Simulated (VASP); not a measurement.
GdSi3, 4 atoms in the cell. Symmetry: Pm-3m, No. 221, cubic system. The conventional cell has a = 4.088 Å, b = 4.088 Å, c = 4.088 Å, α = 90.00°, β = 90.00°, γ = 90.00°. Gd (site symmetry m-3m) has 12 Si at 2.89 Å within 3.8 Å. Si (site symmetry 4/mmm) has 4 Gd at 2.89 Å and 8 Si at 2.89 Å within 3.8 Å. 

- Program: VASP 6.6.1
- Task: vibrations by perturbation theory
- Functional: PBEsol
- Potentials or basis: VASP PAW PBE potentials, release 64 (Gd, Si)
- Cutoff: 600 eV
- k mesh: 8 × 8 × 8
- Occupations: gaussian, width 0.15 eV
- Spin: collinear spin, ferromagnetic start
- Starting moments: [7.46, 0.0, 0.0, 0.0] μB
- Dipole correction: no
- Further INCAR settings: ALGO = Normal; EDIFF = 1e-08; IBRION = 8; NSW = 1

Potentials or basis: VASP PAW PBE potentials, release 64 (Gd, Si).

The run is started by

```sh
$ cat potpaw_PBE.64/Gd/POTCAR potpaw_PBE.64/Si/POTCAR > POTCAR
$ mpirun -np 4 vasp_std > vasp.out
```

Hardware: 4 MPI ranks on Intel(R) Xeon(R) 6975P-C (Granite Rapids), with other jobs on the host.

**Question.** Estimate the wall time of this run.

**Answer.** It took 7.3 min on 4 MPI ranks on Intel(R) Xeon(R) 6975P-C (Granite Rapids), with other jobs on the host, peak memory 1 GiB a rank. Counts: scf iterations 93, k points 35.
